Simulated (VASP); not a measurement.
# Mo4C3 in VASP: notebook, part 2 of 2

VASP 6.6.1.

### Step 3. Single point, PBE

File INCAR:

```
  ALGO = Normal
  EDIFF = 1E-7
  ENCUT = 520
  GGA = PE
  ISIF = 2
  ISMEAR = 0
  LASPH = T
  LCHARG = F
  LREAL = F
  LWAVE = F
  NBANDS = 43
  NELM = 60
  PREC = Accurate
  SIGMA = 0.2
```

File KPOINTS:

```
k-points
0
Gamma
  4 4 4
```

File POSCAR:

```
Mo4C3
1.0
   -0.0021027120      3.0635312102      3.0638448247
    4.2658102706      0.0006075638      3.0662630442
    4.2670774192      3.0640071033      0.0025551699
Mo C
4 3
Direct
    0.1343193892      0.6513268801     -0.2054976431
    0.3927680224     -0.1064669561      0.0350048546
    0.6516644116      0.1340500929      0.2773959294
   -0.1067183504      0.3926790888      0.5358662711
    0.1428388369      0.1427962267      0.2856966562
    0.6427587414      0.6427542619      0.7857661272
   -0.1076310510     -0.1071395944      0.0357678046
```

Potentials or basis: VASP PAW PBE potentials, release 64 (Mo_sv, C).

On the command line:

```bash
$ cat potpaw_PBE.64/Mo_sv/POTCAR potpaw_PBE.64/C/POTCAR > POTCAR
$ mpirun -np 1 vasp_std > vasp.out
```

OUTCAR:

```text
EDIFF = 1E-7
   ENCUT = 520
   GGA = PE
   ISIF = 2
   ISMEAR = 0
   LASPH = T
   LREAL = F
   NELM = 60
   PREC = Accurate

 ion  position               nearest neighbor table
   1  0.134  0.651  0.795-   7 2.06   6 2.17   5 2.17   5 2.17   6 2.17   2 2.99   4 2.99   4 2.99
                             2 2.99   3 3.07   3 3.07   3 3.07   3 3.07   2 3.09   4 3.09   4 3.09
   2  0.393  0.894  0.035-   5 2.13   6 2.13   7 2.16   7 2.17   1 2.99   3 2.99   1 2.99   3 2.99
                             4 3.06   4 3.06   4 3.06   4 3.07   3 3.09   1 3.09   3 3.10   1 3.10
   3  0.652  0.134  0.277-   7 2.06   5 2.17   6 2.17   6 2.17   5 2.17   2 2.99   4 2.99   4 2.99
                             2 2.99   1 3.07   1 3.07   1 3.07   1 3.07   2 3.09   4 3.09   4 3.09
   4  0.893  0.393  0.536-   6 2.13   5 2.13   7 2.17   7 2.17   1 2.99   1 2.99   3 2.99   3 2.99
                             2 3.06   2 3.06   2 3.06   2 3.07   3 3.09   1 3.09   3 3.09   1 3.09
   5  0.143  0.143  0.286-   2 2.13   4 2.13   3 2.17   1 2.17   1 2.17   3 2.17
   6  0.643  0.643  0.786-   4 2.13   2 2.13   1 2.17   3 2.17   3 2.17   1 2.17
   7  0.892  0.893  0.036-   1 2.06   3 2.06   2 2.16   4 2.17   4 2.17   2 2.17

  LATTYP: Found a base centered monoclinic cell.
 ALAT       =    18.1366511298
 B/A-ratio  =     0.3378204038
 C/A-ratio  =     0.2896612587
 COS(beta)  =    -0.9616027435

  Lattice vectors:

 A1 = (  -8.5337232532,   3.0623160826,  -3.0686812637)
 A2 = (  -8.5328876898,  -3.0646146671,  -3.0688182141)
 A3 = (   4.2658102706,   0.0006075638,   3.0662630442)

Analysis of symmetry for initial positions (statically):
=====================================================================
 Subroutine PRICEL returns:
 Original cell was already a primitive cell.

 Routine SETGRP: Setting up the symmetry group for a
 base centered monoclinic supercell.

 Subroutine GETGRP returns: Found  1 space group operations
 (whereof  1 operations were pure point group operations)
 out of a pool of  4 trial point group operations.

The static configuration has the point symmetry C_1 .

Analysis of symmetry for dynamics (positions and initial velocities):
=====================================================================
[... 143 lines left out ...]
  Thomas-Fermi vector in A             =   2.654793
   LORBIT       =      0    0 simple, 1 ext, 2 COOP (PROOUT), +10 PAW based schemes
   GGA     = PE    functional components
   LHFCALC =     F    Hartree Fock is set to
   AEXX    =    0.0000 exact exchange contribution
   IVDW    =     0    specifies the selected vdW correction
   LEPSILON=     F    determine dielectric tensor
   LRPA    =     F    only Hartree local field effects (RPA)
 non-spin polarized calculation
 Gauss-broadening in eV      SIGMA  =   0.20
  energy-cutoff  :      520.00
  volume of cell :       80.11
 maximum number of plane-waves:      2180
   NGX = 17   NGY = 19   NGZ = 19

 number of electron      67.9999999 magnetization

 Free energy of the ion-electron system (eV)
  ---------------------------------------------------
  ext. energy  EPLUGINS =         0.00000000
  ---------------------------------------------------
  free energy    TOTEN  =       -71.35806579 eV

  energy without entropy =      -71.29963916  energy(sigma->0) =      -71.32885248

 E-fermi :  12.2897     XC(G=0): -13.3310

 val. band max:       12.2396139925   @ k =  -0.0000   0.2500   0.2500
 cond. band min:      12.3064158191   @ k =  -0.2500   0.2500   0.0000
 fundamental gap:      0.0668018266
 Fermi energy:        12.2897106897

 k-point     1 :       0.0000    0.0000    0.0000
  band No.  band energies     occupation
      1     -49.6671      2.00000
      2     -49.5955      2.00000
      3     -49.1511      2.00000
      4     -49.1013      2.00000
      5     -23.9948      2.00000
      6     -23.9946      2.00000
[... 1093 lines left out ...]
     42      14.7343      0.00000
     43      15.0316      0.00000

 [... further k-points ...]
[... 5 lines left out ...]
  --------------------------------------------------------------------------------------
  -------------------------------------------------------------------------------------
  Total        0.2179826      0.1733950      0.1579028     -0.0002275     -0.0052359     -0.0026005
  in kB        4.3597261      3.4679579      3.1581105     -0.0045493     -0.1047189     -0.0520105
  external PRESSURE =       3.6619315 kB  Pullay stress =       0.0000000 kB

 VOLUME and BASIS-vectors are now :
 -----------------------------------------------------------------------------
  energy-cutoff  :      520.00
  volume of cell :       80.11
      direct lattice vectors                 reciprocal lattice vectors
    -0.002102712  3.063531210  3.063844825    -0.117280521  0.163194217  0.163129285
     4.265810271  0.000607564  3.066263044     0.117090330 -0.163201538  0.163265192
     4.267077419  3.064007103  0.002555170     0.117239087  0.163233492 -0.163136323

 POSITION                                       TOTAL-FORCE (eV/Angst)
 -----------------------------------------------------------------------------------
      6.16836      2.84625      2.41070        -0.017969     -0.006255      0.000679
      3.96018      1.31106      3.94328         0.000639      0.003550     -0.006619
      1.75413      2.84642      2.40834         0.013818     -0.010958     -0.001065
      3.95980      4.37873      3.94230         0.000035     -0.005093      0.001799
      1.82793      1.31305      0.87622         0.003731      0.005746      0.001106
      6.09344      4.37709      3.94217         0.001884      0.004823      0.000377
      3.95952      2.84394      5.47192        -0.002137      0.008187      0.003722
 -----------------------------------------------------------------------------------
    total drift:                                0.000002      0.000089     -0.000060

  FREE ENERGIE OF THE ION-ELECTRON SYSTEM (eV)
  ---------------------------------------------------
  free  energy   TOTEN  =       -71.3580657916 eV

  energy  without entropy=      -71.2996391599  energy(sigma->0) =      -71.32885248
```

OSZICAR:

```text
N       E                     dE             d eps       ncg     rms          rms(c)
DAV:   1     0.764143163261E+03    0.76414E+03   -0.41569E+04  3096   0.165E+03
DAV:   2    -0.442170275013E+02   -0.80836E+03   -0.78912E+03  3377   0.505E+02
DAV:   3    -0.825451494648E+02   -0.38328E+02   -0.37279E+02  3916   0.100E+02
DAV:   4    -0.834879065721E+02   -0.94276E+00   -0.93478E+00  3768   0.134E+01
DAV:   5    -0.835042226495E+02   -0.16316E-01   -0.16298E-01  3838   0.169E+00    0.569E+01
DAV:   6    -0.720463026888E+02    0.11458E+02   -0.81723E+01  3584   0.394E+01    0.980E+00
DAV:   7    -0.714210611658E+02    0.62524E+00   -0.49551E+00  3560   0.103E+01    0.857E+00
DAV:   8    -0.714577300507E+02   -0.36669E-01   -0.93476E-01  3659   0.563E+00    0.269E+00
DAV:   9    -0.713626729776E+02    0.95057E-01   -0.36075E-01  3662   0.304E+00    0.626E-01
DAV:  10    -0.713579729176E+02    0.47001E-02   -0.31410E-02  3702   0.760E-01    0.265E-01
DAV:  11    -0.713580301858E+02   -0.57268E-04   -0.25112E-03  3632   0.274E-01    0.104E-01
DAV:  12    -0.713580670331E+02   -0.36847E-04   -0.29557E-04  3816   0.120E-01    0.456E-02
DAV:  13    -0.713580636005E+02    0.34326E-05   -0.75612E-05  3598   0.619E-02    0.306E-02
DAV:  14    -0.713580662136E+02   -0.26131E-05   -0.10282E-05  3560   0.228E-02    0.634E-03
DAV:  15    -0.713580660204E+02    0.19323E-06   -0.27213E-06  3628   0.132E-02    0.289E-03
DAV:  16    -0.713580658054E+02    0.21495E-06   -0.61570E-07  2927   0.634E-03    0.877E-04
DAV:  17    -0.713580657916E+02    0.13856E-07   -0.63235E-08  1821   0.157E-03
   1 F= -.71358066E+02 E0= -.71328852E+02  d E =-.584266E-01
```

stdout:

```text
POSCAR found type information on POSCAR MoC
 POSCAR found :  2 types and       7 ions
 scaLAPACK will be used
 LDA part: xc-table for (Slater+PW92), standard interpolation
 POSCAR, INCAR and KPOINTS ok, starting setup
 FFT: planning ... GRIDC
 FFT: planning ... GRID_SOFT
 FFT: planning ... GRID
 WAVECAR not read
 entering main loop
```

Run time: 67 s. Hardware: 1 thread of Intel Xeon 6975P-C (Granite Rapids), shared host; peak memory 0.26 GiB.

What came out:

* Free energy: -71.3581 eV
* Pressure: 0.4 GPa
* Largest force: 0.019 eV/Å
* Band gap on the k mesh: zero (bands 34 and 35 overlap by 0.86 eV)

Forces on the atoms (eV/Å):
```
Mo  -0.018 -0.006  0.001
Mo   0.001  0.004 -0.007
Mo   0.014 -0.011 -0.001
Mo   0.000 -0.005  0.002
C    0.004  0.006  0.001
C    0.002  0.005  0.000
C   -0.002  0.008  0.004
```

Stress tensor (GPa, compression positive):
```
 0.44  0.00 -0.01
 0.00  0.35 -0.01
-0.01 -0.01  0.32
```

Caveat: the k points lie up to 0.41 Å⁻¹ apart, too coarse for converged energies and pressures of a metal.

### Step 4. Relaxation of cell and atoms, PBE

File INCAR:

```
SYSTEM = Mo4C3
  PREC = Accurate
  ENCUT = 600
  EDIFF = 1E-6
  ISMEAR = 0
  SIGMA = 0.1
  LREAL = .FALSE.
  LASPH = .TRUE.
  NELM = 60
  ALGO = Fast
  ISIF = 3
  LWAVE = .FALSE.
  LCHARG = .FALSE.
  GGA = PE
  IBRION = 2
  NSW = 100
  EDIFFG = -0.01
```

File KPOINTS:

```
regular mesh
0
G
  12 12 12
  0 0 0
```

File POSCAR:

```
Mo4C3
1.0
   -2.1663072633      2.1663072633      4.2674959598
    2.1663072633     -2.1663072633      4.2674959598
    2.1663072633      2.1663072633     -4.2674959598
Mo C
4 3
Direct
    0.7586334415      0.7586334415      0.0000000000
    0.5000000000      0.0000000000      0.5000000000
    0.2413665585      0.2413665585      0.0000000000
    0.0000000000      0.5000000000      0.5000000000
    0.7500000000      0.2500000000      0.5000000000
    0.2500000000      0.7500000000      0.5000000000
    0.0000000000      0.0000000000      0.0000000000
```

On the command line:

```bash
$ cat potpaw_PBE.64/Mo_sv/POTCAR potpaw_PBE.64/C/POTCAR > POTCAR
$ mpirun -np 1 vasp_std > vasp.out
```

Wall time 1.6 h (1 thread of AMD EPYC 9755, shared host); peak memory 0.59 GiB.

It converged, with:

- Free energy: -71.3635 eV
- Relaxed volume: 11.43 Å³/atom
- Relaxed cell: a = 5.255 Å, b = 5.255 Å, c = 5.255 Å, α = 131.38°, β = 131.38°, γ = 71.21°
- Space group after relaxing (to 0.1 Å): I4/mmm (No. 139)
- Energy gained by relaxing: 0.4 meV/atom
- Ionic steps: 7
- Pressure after relaxing: 0.0 GPa
- Largest force after relaxing: 0.004 eV/Å
- Band gap on the k mesh: zero (bands 34 and 35 overlap by 1.50 eV)

Forces in eV/Å, atoms in the order of the input:
```
Mo   0.000  0.000 -0.004
Mo   0.000  0.000  0.000
Mo   0.000  0.000  0.004
Mo   0.000  0.000  0.000
C    0.000  0.000  0.000
C    0.000  0.000  0.000
C    0.000  0.000  0.000
```

Step by step:
```tsv
step	energy change (eV)	largest force (eV/Å)	pressure (GPa)	volume (Å³)
1	0.0000	0.1787	0.02	80.11
2	-0.0010	0.0244	-0.47	80.12
3	-0.0022	0.0593	-0.28	80.12
4	-0.0025	0.0329	0.43	79.91
5	-0.0025	0.0392	0.25	79.96
6	-0.0027	0.0124	-0.10	80.02
7	-0.0027	0.0036	-0.02	80.00
```

Final structure:
```
Mo C
1.0
    -2.16354    2.16354    4.27280
     2.16354   -2.16354    4.27280
     2.16354    2.16354   -4.27280
Mo C
4 3
Cartesian
  0.0000 0.0000 6.4724
  0.0000 2.1635 0.0000
  0.0000 0.0000 2.0732
  2.1635 0.0000 0.0000
  0.0000 2.1635 2.1364
  2.1635 0.0000 2.1364
  0.0000 0.0000 0.0000
```

Levels at points of the mesh, in eV from the Fermi level:
| k point | band 30 | band 31 | band 32 | band 33 | band 34 | band 35 | band 36 | band 37 | band 38 | band 39 |
| --- | --- | --- | --- | --- | --- | --- | --- | --- | --- | --- |
| (0.00, 0.00, 0.00) | -2.18 | -1.85 | -1.24 | -1.24 | -0.63 | -0.34 | 0.73 | 0.73 | 1.31 | 1.34 |
| (0.50, 0.00, 0.00) | -2.49 | -1.61 | -0.89 | -0.79 | -0.70 | 0.61 | 0.73 | 0.99 | 1.05 | 1.41 |
| (0.50, 0.50, 0.00) | -2.06 | -1.56 | -1.38 | -0.24 | 0.06 | 0.94 | 1.26 | 1.38 | 1.42 | 1.56 |
| (0.50, 0.50, 0.50) | -2.68 | -2.64 | -2.64 | -1.60 | -0.10 | 0.51 | 1.03 | 1.03 | 1.17 | 1.36 |

### Step 5. The runs side by side

| task | cell | k mesh | cutoff (eV) | smearing | gap on the mesh (eV) | pressure (GPa) | largest force (eV/Å) |
| --- | --- | --- | --- | --- | --- | --- | --- |
| single point | a = 5.253 Å, angles 131.3, 131.3, 71.3°, 7 atoms, atomic positions A | 6 × 6 × 6 | 520 | gaussian 0.1 eV | none | 0.3 | 0.17 |
| single point | a = 4.333, b = 5.253, c = 5.253 Å, angles 48.7, 65.6, 65.6°, 7 atoms, atomic positions B | 4 × 4 × 4 | 520 | gaussian 0.2 eV | none | 0.4 | 0.02 |
| relaxation of cell and atoms | relaxed from a = 5.253 Å, angles 131.3, 131.3, 71.3°, 7 atoms, atomic positions A | 12 × 12 × 12 | 600 | gaussian 0.1 eV | none | 0.0 | - |

Alike in all rows: level PBE; potentials or basis VASP PAW PBE potentials, release 64 (Mo_sv, C); no spin polarisation.

Caveats: some runs use coarse meshes.

Total energies depend on the potentials used, so only differences within one code and one set of settings carry meaning.
